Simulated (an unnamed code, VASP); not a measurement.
## One calculation of InSb, two programs

```xyz
2
Lattice="0.0000 3.2256 3.2256 3.2256 0.0000 3.2256 3.2256 3.2256 0.0000" Properties=species:S:1:pos:R:3 pbc="T T T"
In    0.0000    0.0000    0.0000
Sb    4.8384    4.8384    4.8384
```

Alike in both runs: functional LDA; k mesh 12 × 12 × 12; occupations fermi-dirac, width 0.15 eV; no spin polarisation.

The unnamed code relaxed the structure, and its values are those at the end. VASP's run is a single point on that final structure, the one shown.

|  | VASP | unnamed code |
| --- | --- | --- |
| version | VASP 6.6.1 | unnamed code |
| potentials or method | VASP PAW LDA potentials, release 64 (In_d, Sb), cutoff 500 eV | scalar-relativistic, plane waves, PAW |
| valence electrons in the cell | 18 | 28 |

VASP gave:

| Item | Value |
| --- | --- |
| gap on the k mesh at the Fermi level (eV) | none |
| pressure (GPa) | 0.1 |

Problem. Which values does the unnamed code return?

Solution. gap on the k mesh at the Fermi level (eV): none; pressure (GPa): 0.0.

LDA's correlation is that of Perdew and Zunger in VASP and of Perdew and Wang (1992) in the unnamed code. A gap of «none» marks a metal or a gap that the smearing closes. VASP's potentials hold 18 valence electrons a cell and the unnamed code's 28, so a difference there can come from the potentials and not from the codes.

Spin-orbit coupling is off throughout.

How long it took:

- unnamed code: 10 s of wall time on 4 threads of an Arm Neoverse V1, started by `dft run input.yaml --threads 4 --pin off --max-ram 10240MiB --backend cpu --events-out ev --progress --plain --runs-dir out`.

Each time is that of a single run on a host shared with other jobs, which can slow it. The unnamed code's time covers its whole relaxation, of 4 steps. The unnamed code was a development build. These times show the scale of the cost.
